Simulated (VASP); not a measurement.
System: MgBrF, a slab with vacuum.

```
CELL_PARAMETERS angstrom
3.40487 0.00000 0.00000
-1.70243 2.94870 0.00000
0.00000 0.00000 29.37415
ATOMIC_POSITIONS crystal
Mg 0.33333 0.66667 0.31515
F 0.66667 0.33333 0.34915
Br 0.66667 0.33333 0.25487
```

Base run:

```yaml
Program: VASP 6.6.1
Functional: r2SCAN
Potentials_or_basis: VASP PAW PBE potentials, release 64 (Mg, F, Br)
Cutoff: 520 eV
k_mesh: 12 × 12 × 1
Occupations: gaussian, width 0.01 eV
Spin: no spin polarisation
```

Its results: band gap on the k mesh 2.52 eV; largest force 0.046 eV/Å.

Question: The run is repeated on the same cell with these changes: functional from r2SCAN to PBE. What comes out?

Answer: Band gap on the k mesh 1.98 eV; largest force 0.171 eV/Å.

Caveats: the PAW data sets were made with another functional, which shifts forces and pressure a little (at least some runs).

A k mesh can miss the band edges.

Wall-clock times with 3 atoms in the input: PBE single point, 4 min; r2SCAN single point, 12 min. They ran on one MPI rank of Intel Xeon Platinum 8488C (Sapphire Rapids). This isn't a like-for-like benchmark. The hosts were shared with other jobs.
